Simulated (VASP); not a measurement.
## MgZn3Se3S: single point with PBE

MgZn3Se3S:

```
Mg Zn Se S
1.0
     4.00814    0.00000    0.00000
    -2.00407    3.47115    0.00000
     0.00000    0.00000   13.10329
Mg Zn Se S
1 3 3 1
Cartesian
  2.0041 1.1570 3.1542
  2.0041 1.1570 9.8585
  0.0000 2.3141 0.0582
  0.0000 2.3141 6.5718
  0.0000 2.3141 9.0369
  2.0041 1.1570 12.3255
  2.0041 1.1570 5.7355
  0.0000 2.3141 2.3967
```

```
Program                : VASP 6.6.1
Task                   : single point
Functional             : PBE
Potentials or basis    : VASP PAW PBE potentials, release 64 (Mg, Zn, Se, S)
Cutoff                 : 600 eV
k mesh                 : 12 × 12 × 2
Occupations            : gaussian, width 0.02 eV
Spin                   : no spin polarisation
Dipole correction      : no
Further INCAR settings : ALGO = Normal; EDIFF = 1e-06; NBANDS = 41
```

```json
{"Pressure": "1.9 GPa", "Largest force": "0.026 eV/Å", "Band gap on the k mesh": "1.62 eV"}
```

Forces in eV/Å, atoms in the order of the input:
```
Mg   0.000  0.000 -0.005
Zn   0.000  0.000  0.004
Zn   0.000  0.000 -0.002
Zn   0.000  0.000  0.003
Se   0.000  0.000 -0.004
Se   0.000  0.000 -0.002
Se   0.000  0.000 -0.021
S    0.000  0.000  0.026
```

Levels at points of the mesh, in eV from the valence-band top:
```tsv
k point	band 27	band 28	band 29	band 30	band 31	band 32	band 33	band 34	band 35	band 36
(0.00, 0.00, 0.00)	-0.34	-0.34	-0.23	0.00	0.00	1.62	2.55	2.88	3.67	5.91
(0.50, 0.00, 0.00)	-1.73	-1.56	-1.49	-1.43	-0.89	2.99	3.11	3.36	4.02	4.66
(0.00, 0.00, 0.50)	-0.65	-0.29	-0.29	-0.02	-0.02	2.39	2.52	2.59	3.51	5.89
(0.50, 0.00, 0.50)	-1.87	-1.48	-1.32	-1.24	-0.98	2.85	3.13	3.31	3.77	5.20
```

Wall time 8.8 min on 1 thread of Oxide Virtual Turin-like Processor (shared host), peak memory 0.51 GiB.
